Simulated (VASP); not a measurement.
# AgBr (Fm-3m) in VASP: a series of runs

AgBr is run at these levels: SVWN5, BLYP+D4; tasks: single point.

Program: VASP 6.6.1. These are calculated values, not measurements. Logs are shortened: lines on timing, memory, paths and dates and some standing lists are left out, and cuts for length are marked.

### 1 The cell of the first run

It takes space group Fm-3m (No. 225, cubic). Conventional cell: a = 5.740 Å, b = 5.740 Å, c = 5.740 Å, α = 90.00°, β = 90.00°, γ = 90.00°. Ag (site symmetry m-3m) has 6 Br at 2.87 Å within 3.8 Å. Br (site symmetry m-3m) has 6 Ag at 2.87 Å within 3.8 Å.

### 2 Single point, SVWN5

The input, INCAR:

```
SYSTEM = AgBr
ALGO = Normal
EDIFF = 1E-6
ENCUT = 500
GGA = VW
GGA_COMPAT = .FALSE.
ISIF = 2
ISMEAR = -1
LASPH = .TRUE.
LCHARG = .TRUE.
LELF = .TRUE.
LREAL = .FALSE.
LVHAR = .TRUE.
LWAVE = .FALSE.
NBANDS = 16
NELM = 120
PREC = Accurate
SIGMA = 0.05
```

The input, KPOINTS:

```
k-points
0
G
  8 8 8
  0 0 0
```

The input, POSCAR:

```
AgBr
1.0
    0.0000000000      2.8701500000      2.8701500000
    2.8701500000      0.0000000000      2.8701500000
    2.8701500000      2.8701500000      0.0000000000
Ag Br
1 1
Direct
    0.0000000000      0.0000000000      0.0000000000
    0.5000000000      0.5000000000      0.5000000000
```

Potentials or basis: VASP PAW PBE potentials, release 64 (Ag, Br).

Run with:

```bash
$ cat potpaw_PBE.64/Ag/POTCAR potpaw_PBE.64/Br/POTCAR > POTCAR
$ mpirun -np 1 vasp_std > vasp.out
```

OUTCAR:

```text
SYSTEM = AgBr
   EDIFF = 1E-6
   ENCUT = 500
   GGA = VW
   ISIF = 2
   ISMEAR = -1
   LASPH = .TRUE.
   LREAL = .FALSE.
   NELM = 120
   PREC = Accurate

 ion  position               nearest neighbor table
   1  0.000  0.000  0.000-   2 2.87   2 2.87   2 2.87   2 2.87   2 2.87   2 2.87
   2  0.500  0.500  0.500-   1 2.87   1 2.87   1 2.87   1 2.87   1 2.87   1 2.87

  LATTYP: Found a face centered cubic cell.
 ALAT       =     5.7403000000

  Lattice vectors:

 A1 = (   0.0000000000,   2.8701500000,   2.8701500000)
 A2 = (   2.8701500000,   0.0000000000,   2.8701500000)
 A3 = (   2.8701500000,   2.8701500000,   0.0000000000)

Analysis of symmetry for initial positions (statically):
=====================================================================
 Subroutine PRICEL returns:
 Original cell was already a primitive cell.

 Routine SETGRP: Setting up the symmetry group for a
 face centered cubic supercell.

 Subroutine GETGRP returns: Found 48 space group operations
 (whereof 48 operations were pure point group operations)
 out of a pool of 48 trial point group operations.

The static configuration has the point symmetry O_h .

Analysis of symmetry for dynamics (positions and initial velocities):
=====================================================================
 Subroutine PRICEL returns:
 Original cell was already a primitive cell.

 Routine SETGRP: Setting up the symmetry group for a
 face centered cubic supercell.

 Subroutine GETGRP returns: Found 48 space group operations
 (whereof 48 operations were pure point group operations)
 out of a pool of 48 trial point group operations.

The dynamic configuration has the point symmetry O_h .

 Subroutine INISYM returns: Found 48 space group operations
 (whereof 48 operations are pure point group operations),
 and found     1 'primitive' translations

----------------------------------------------------------------------------------------

                                     Primitive cell

  volume of cell :      47.2872

  direct lattice vectors                    reciprocal lattice vectors
     0.000000000  2.870150000  2.870150000    -0.174206923  0.174206923  0.174206923
     2.870150000  0.000000000  2.870150000     0.174206923 -0.174206923  0.174206923
     2.870150000  2.870150000  0.000000000     0.174206923  0.174206923 -0.174206923

  length of vectors
     4.059005056  4.059005056  4.059005056     0.301735242  0.301735242  0.301735242

  position of ions in fractional coordinates (direct lattice)
     0.000000000  0.000000000  0.000000000
     0.500000000  0.500000000  0.500000000

  ion indices of the primitive-cell ions
   primitive index   ion index
                 1           1
                 2           2

----------------------------------------------------------------------------------------

 KPOINTS: k-points

Automatic generation of k-mesh.
 Grid dimensions read from file:
 generate k-points for:    8    8    8

 Generating k-lattice:

  Cartesian coordinates                     Fractional coordinates (reciprocal lattice)
    -0.021775865  0.021775865  0.021775865     0.125000000  0.000000000  0.000000000
     0.021775865 -0.021775865  0.021775865     0.000000000  0.125000000  0.000000000
     0.021775865  0.021775865 -0.021775865     0.000000000  0.000000000  0.125000000

  Length of vectors
     0.037716905  0.037716905  0.037716905

  Shift w.r.t. Gamma in fractional coordinates (k-lattice)
     0.000000000  0.000000000  0.000000000

 Subroutine IBZKPT returns following result:
 ===========================================

 Found     29 irreducible k-points:

 Following reciprocal coordinates:
            Coordinates               Weight
  0.000000  0.000000  0.000000      1.000000
  0.125000  0.000000  0.000000      8.000000
  0.250000  0.000000  0.000000      8.000000
  0.375000  0.000000  0.000000      8.000000
  0.500000  0.000000  0.000000      4.000000
  0.125000  0.125000  0.000000      6.000000
[... 16 lines left out ...]
  0.500000  0.250000  0.125000     48.000000
 -0.375000  0.250000  0.125000     24.000000
 [... further k-points ...]
   k-points           NKPTS =     29   k-points in BZ     NKDIM =     29   number of bands    NBANDS=     16
   number of dos      NEDOS =    301   number of ions     NIONS =      2
   total plane-waves  NPLWV =  27000
   dimension x,y,z NGX =    30 NGY =   30 NGZ =   30
   dimension x,y,z NGXF=    60 NGYF=   60 NGZF=   60
   ions per type =               1   1
   NGX,Y,Z   is equivalent  to a cutoff of  12.29, 12.29, 12.29 a.u.
   NGXF,Y,Z  is equivalent  to a cutoff of  24.57, 24.57, 24.57 a.u.
 SYSTEM =  AgBr
   PREC   = accura    normal or accurate (medium, high low for compatibility)
   ISTART =      0    job   : 0-new  1-cont  2-samecut
   ICHARG =      2    charge: 1-file 2-atom 10-const
   ISPIN  =      1    spin polarized calculation?
   LNONCOLLINEAR =      F non collinear calculations
   LSORBIT =      F    spin-orbit coupling
   LASPH  =      T    aspherical Exc in radial PAW
   ENCUT  =  500.0 eV  36.75 Ry    6.06 a.u.   7.40  7.40  7.40*2*pi/ulx,y,z
   NELM   =    120;   NELMIN=  2; NELMDL= -5     # of ELM steps
   EDIFF  = 0.1E-05   stopping-criterion for ELM
   LREAL  =      F    real-space projection
   EDIFFG = 0.1E-04   stopping-criterion for IOM
   NSW    =      0    number of steps for IOM
   IBRION =     -1    ionic relax: 0-MD 1-quasi-New 2-CG
   NFREE  =      0    steps in history (QN), initial steepest desc. (CG)
   ISIF   =      2    stress and relaxation
   ISYM   =      2    0-nonsym 1-usesym 2-fastsym
   POTIM  = 0.5000    time-step for ionic-motion
   TEBEG  =    0.0;   TEEND  =   0.0 temperature during run
   PSTRESS=    0.0 pullay stress
   NELECT =      18.0000    total number of electrons
   NUPDOWN=      -1.0000    fix difference up-down
   EMIN   =  10.00;   EMAX   =-10.00  energy-range for DOS
   EFERMI =   0.00;   METHOD = LEGACY
   ISMEAR =    -1;   SIGMA  =   0.05  broadening in eV -4-tet -1-fermi 0-gaus
   EFERMI_NEDOS =   21; number of points for ismear=-14 and -15
   IALGO  =     38    algorithm
   IMIX   =      4    mixing-type and parameters
     AMIX     =   0.40;   BMIX     =  1.00
     AMIX_MAG =   1.60;   BMIX_MAG =  1.00
  volume/ion in A,a.u.               =      23.64       159.55
  Fermi-wavevector in a.u.,A,eV,Ry     =   1.186454  2.242074 19.152570  1.407674
  Thomas-Fermi vector in A             =   2.322627
   LORBIT       =      0    0 simple, 1 ext, 2 COOP (PROOUT), +10 PAW based schemes
   GGA     = VW    functional components
   LHFCALC =     F    Hartree Fock is set to
   AEXX    =    0.0000 exact exchange contribution
   IVDW    =     0    specifies the selected vdW correction
   LEPSILON=     F    determine dielectric tensor
   LRPA    =     F    only Hartree local field effects (RPA)
 non-spin polarized calculation
  energy-cutoff  :      500.00
  volume of cell :       47.29
 maximum number of plane-waves:      1243
 NGX is ok and might be reduce to    30

 number of electron      18.0000002 magnetization

 Free energy of the ion-electron system (eV)
  ---------------------------------------------------
  ext. energy  EPLUGINS =         0.00000000
  ---------------------------------------------------
  free energy    TOTEN  =        -6.34762667 eV

  energy without entropy =       -6.34744324  energy(sigma->0) =       -6.34753495

 E-fermi :   3.5590     XC(G=0): -10.2680

 val. band max:        3.2927569259   @ k =   0.5000   0.0000   0.0000
 cond. band min:       3.6748965655   @ k =   0.0000   0.0000   0.0000
 fundamental gap:      0.3821396396
 Fermi energy:         3.5589569204

 k-point     1 :       0.0000    0.0000    0.0000
  band No.  band energies     occupation
      1     -11.8394      2.00000
      2       0.4317      2.00000
      3       0.4317      2.00000
      4       0.4333      2.00000
      5       0.4333      2.00000
      6       0.4333      2.00000
[... 8 lines left out ...]
     15      14.8077      0.00000
     16      14.8077      0.00000

 k-point     2 :       0.1250    0.0000    0.0000
  band No.  band energies     occupation
      1     -11.7779      2.00000
      2       0.0456      2.00000
      3       0.0456      2.00000
      4       0.0837      2.00000
      5       0.4772      2.00000
      6       0.4772      2.00000
[... 8 lines left out ...]
     15      14.1031      0.00000
     16      14.3608      0.00000

 k-point     3 :       0.2500    0.0000    0.0000
  band No.  band energies     occupation
      1     -11.6228      2.00000
      2      -0.9362      2.00000
      3      -0.4656      2.00000
      4      -0.4656      2.00000
      5       0.5865      2.00000
      6       0.5865      2.00000
[... 8 lines left out ...]
     15      14.5815      0.00000
     16      14.5815      0.00000

 k-point     4 :       0.3750    0.0000    0.0000
  band No.  band energies     occupation
      1     -11.4568      2.00000
      2      -1.7624      2.00000
      3      -0.8100      2.00000
      4      -0.8100      2.00000
      5       0.7000      2.00000
      6       0.7000      2.00000
[... 8 lines left out ...]
     15      15.6481      0.00000
     16      15.6481      0.00000
[... 324 lines left out ...]
 k-point    22 :       0.3750    0.2500    0.1250
  band No.  band energies     occupation
      1     -11.5253      2.00000
      2      -1.3319      2.00000
      3      -0.5254      2.00000
      4      -0.1573      2.00000
      5       0.5371      2.00000
      6       0.6745      2.00000
[... 8 lines left out ...]
     15      16.6769      0.00000
     16      17.1038      0.00000

 k-point    23 :       0.5000    0.2500    0.1250
  band No.  band energies     occupation
      1     -11.4047      2.00000
      2      -1.5564      2.00000
      3      -0.8088      2.00000
      4      -0.5409      2.00000
      5       0.6304      2.00000
      6       0.7523      2.00000
[... 8 lines left out ...]
     15      16.9572      0.00000
     16      17.1740      0.00000

 k-point    24 :      -0.3750    0.2500    0.1250
  band No.  band energies     occupation
      1     -11.3532      2.00000
      2      -1.6289      2.00000
      3      -0.8434      2.00000
      4      -0.8084      2.00000
      5       0.6972      2.00000
      6       0.7558      2.00000
[... 8 lines left out ...]
     15      15.7429      0.00000
     16      17.5454      0.00000

 [... further k-points ...]

------------------------ aborting loop because EDIFF is reached ----------------------------------------

  FORCE on cell =-STRESS in cart. coord.  units (eV):
  Direction    XX          YY          ZZ          XY          YZ          ZX
  --------------------------------------------------------------------------------------
  -------------------------------------------------------------------------------------
  Total       -1.2582513     -1.2582513     -1.2582513     -0.0000000     -0.0000000      0.0000000
  in kB      -42.6318507    -42.6318507    -42.6318507     -0.0000000     -0.0000000      0.0000000
  external PRESSURE =     -42.6318507 kB  Pullay stress =       0.0000000 kB

 VOLUME and BASIS-vectors are now :
 -----------------------------------------------------------------------------
  energy-cutoff  :      500.00
  volume of cell :       47.29
      direct lattice vectors                 reciprocal lattice vectors
     0.000000000  2.870150000  2.870150000    -0.174206923  0.174206923  0.174206923
     2.870150000  0.000000000  2.870150000     0.174206923 -0.174206923  0.174206923
     2.870150000  2.870150000  0.000000000     0.174206923  0.174206923 -0.174206923

 POSITION                                       TOTAL-FORCE (eV/Angst)
 -----------------------------------------------------------------------------------
      0.00000      0.00000      0.00000         0.000000      0.000000     -0.000000
      2.87015      2.87015      2.87015        -0.000000     -0.000000      0.000000
 -----------------------------------------------------------------------------------
    total drift:                               -0.000000      0.000000      0.000000

  FREE ENERGIE OF THE ION-ELECTRON SYSTEM (eV)
  ---------------------------------------------------
  free  energy   TOTEN  =        -6.3476266672 eV

  energy  without entropy=       -6.3474432416  energy(sigma->0) =       -6.34753495
```

Wall time 34 s (1 thread of Intel Xeon 8259CL, shared host); peak memory 0.16 GiB.

What came out:

- Free energy: -6.3476 eV
- Pressure: -4.3 GPa
- Band gap on the k mesh: 0.38 eV (least direct gap 2.31 eV)

Levels at points of the mesh, in eV from the valence-band top:
```
           k point  band 5  band 6  band 7  band 8  band 9  band 10  band 11  band 12  band 13  band 14
(0.00, 0.00, 0.00)   -2.86   -2.86   -1.93   -1.93   -1.93     0.38     9.85     9.85     9.85    10.90
(0.50, 0.00, 0.00)   -2.54   -2.54   -2.20    0.00    0.00     3.50     6.38     6.58     6.58    12.02
(0.50, 0.50, 0.00)   -2.86   -2.70   -2.44   -2.44   -2.35     1.34     6.93     8.84    10.80    10.80
```

Caveat: the cell stands under tension; semilocal functionals underestimate gaps, and a narrow one can read as zero; the PAW data sets were made with another functional, which shifts forces and pressure a little.

### 3 Single point, BLYP+D4

This run uses another cell than the first one, of 24.25 Å³/atom.

The input, INCAR:

```
PREC = Accurate
ENCUT = 500
EDIFF = 1E-6
ISMEAR = -1
SIGMA = 0.05
LREAL = F
LASPH = T
NELM = 120
ALGO = Normal
ISIF = 2
LWAVE = F
LCHARG = F
GGA = B5
ALDAX = 1.0
AGGAX = 1.0
AGGAC = 1.0
ALDAC = 0.0
IVDW = 13
VDW_S6 = 1.0
VDW_S8 = 2.34076671
VDW_A1 = 0.44488865
VDW_A2 = 4.0933009
NBANDS = 16
GGA_COMPAT = F
```

The input, KPOINTS:

```
regular mesh
0
Gamma
  8 8 8
```

The input, POSCAR:

```
AgBr
1.0
    0.0000000000      2.8943916612      2.8943916612
    2.8943916612      0.0000000000      2.8943916612
    2.8943916612      2.8943916612      0.0000000000
Ag Br
1 1
Direct
    0.0000000000      0.0000000000      0.0000000000
    0.5000000000      0.5000000000      0.5000000000
```

Potentials or basis: VASP PAW PBE potentials, release 64 (Ag, Br).

Run with:

```bash
$ cat potpaw_PBE.64/Ag/POTCAR potpaw_PBE.64/Br/POTCAR > POTCAR
$ mpirun -np 1 vasp_std > vasp.out
```

OUTCAR:

```text
PREC = Accurate
   ENCUT = 500
   EDIFF = 1E-6
   ISMEAR = -1
   LREAL = F
   LASPH = T
   NELM = 120
   ISIF = 2
   GGA = B5
   IVDW = 13

 ion  position               nearest neighbor table
   1  0.000  0.000  0.000-   2 2.89   2 2.89   2 2.89   2 2.89   2 2.89   2 2.89
   2  0.500  0.500  0.500-   1 2.89   1 2.89   1 2.89   1 2.89   1 2.89   1 2.89

  LATTYP: Found a face centered cubic cell.
 ALAT       =     5.7887833224

  Lattice vectors:

 A1 = (   0.0000000000,   2.8943916612,   2.8943916612)
 A2 = (   2.8943916612,   0.0000000000,   2.8943916612)
[... 642 lines left out ...]

  DFT-D4 for vdW energy calculation

  Edisp (eV):   -1.39589

  FORCE on cell =-STRESS in cart. coord.  units (eV):
  Direction    XX          YY          ZZ          XY          YZ          ZX
  --------------------------------------------------------------------------------------
  -------------------------------------------------------------------------------------
  Total       0.01590     0.01590     0.01590     0.00000     0.00000    -0.00000
  in kB       0.52531     0.52531     0.52531     0.00000     0.00000    -0.00000
  external pressure =        0.53 kB  Pullay stress =        0.00 kB

 VOLUME and BASIS-vectors are now :
 -----------------------------------------------------------------------------
  energy-cutoff  :      500.00
  volume of cell :       48.50
      direct lattice vectors                 reciprocal lattice vectors
     0.000000000  2.894391661  2.894391661    -0.172747872  0.172747872  0.172747872
     2.894391661  0.000000000  2.894391661     0.172747872 -0.172747872  0.172747872
     2.894391661  2.894391661  0.000000000     0.172747872  0.172747872 -0.172747872

 POSITION                                       TOTAL-FORCE (eV/Angst)
 -----------------------------------------------------------------------------------
      0.00000      0.00000      0.00000         0.000000      0.000000     -0.000000
      2.89439      2.89439      2.89439        -0.000000     -0.000000      0.000000
 -----------------------------------------------------------------------------------
    total drift:                               -0.000000      0.000000      0.000000

  FREE ENERGIE OF THE ION-ELECTRON SYSTEM (eV)
  ---------------------------------------------------
  free  energy   TOTEN  =        -5.5899172099 eV

  energy  without entropy=       -5.5899084052  energy(sigma->0) =       -5.58991281
```

stdout:

```text
POSCAR found type information on POSCAR AgBr
 POSCAR found :  2 types and       2 ions
 scaLAPACK will be used
 -----------------------------------------------------------------------------
|                                                                             |
|                                                                             |
|     You enforced a specific xc type in the INCAR file but a different       |
|     I HOPE YOU KNOW WHAT YOU ARE DOING!                                     |
|                                                                             |
 -----------------------------------------------------------------------------

 LDA part: xc-table for (Slater(with rela. corr.)+VWN5), standard interpolation
 POSCAR, INCAR and KPOINTS ok, starting setup
 FFT: planning ... GRIDC
 FFT: planning ... GRID_SOFT
 FFT: planning ... GRID
 WAVECAR not read
 entering main loop
```

Run time: 52 s. Hardware: 1 thread of Intel Xeon 8259CL, shared host; peak memory 0.18 GiB.

Results:

- Free energy: -5.5899 eV
- Pressure: 0.1 GPa
- Band gap on the k mesh: 0.75 eV (least direct gap 2.56 eV)
- Dispersion energy per atom: -0.698 eV

Caveat: semilocal functionals underestimate gaps, and a narrow one can read as zero; the PAW data sets were made with another functional, which shifts forces and pressure a little.
